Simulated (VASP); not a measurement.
Input of a VASP 6.6.1 run:

The input INCAR:

```
  PREC = Accurate
  ENCUT = 500
  EDIFF = 1E-7
  ISMEAR = 0
  SIGMA = 0.02
  LREAL = F
  LASPH = T
  NELM = 120
  ALGO = Normal
  ISIF = 3
  LWAVE = F
  LCHARG = F
  GGA = PE
  IBRION = 2
  NSW = 100
  EDIFFG = -0.002
  GGA_COMPAT = F
  NELMIN = 4
```

The input KPOINTS:

```
regular mesh
0
Gamma
  10 10 10
```

The input POSCAR:

```
ZnS
1.0
    0.0000000000      2.7020000000      2.7020000000
    2.7020000000      0.0000000000      2.7020000000
    2.7020000000      2.7020000000      0.0000000000
Zn S
1 1
Direct
    0.2500000000      0.2500000000      0.2500000000
    0.0000000000      0.0000000000      0.0000000000
```

Potentials or basis: VASP PAW PBE potentials, release 64 (Zn, S).

The run is started by

```sh
$ cat potpaw_PBE.64/Zn/POTCAR potpaw_PBE.64/S/POTCAR > POTCAR
$ mpirun -np 1 vasp_std > vasp.out
```

Question: What does it give for the relaxed volume?

Answer: 20.20 Å³/atom.

Question: Estimate the relaxed cell.

Answer: a = 3.852 Å, b = 3.852 Å, c = 3.852 Å, α = 60.00°, β = 60.00°, γ = 60.00°.

Final structure:
```
CELL_PARAMETERS angstrom
0.00000 2.72343 2.72343
2.72343 0.00000 2.72343
2.72343 2.72343 0.00000
ATOMIC_POSITIONS crystal
Zn 0.25000 0.25000 0.25000
S 0.00000 0.00000 0.00000
```

PBE usually gives volumes a little too large and moduli too small. Zero-point motion and thermal expansion aren't in these numbers.

The PBE cell relaxation behind this (2 atoms in its input) took 36 s of wall time on one MPI rank of Intel Xeon 8481C. The host was shared, so the time is rough.
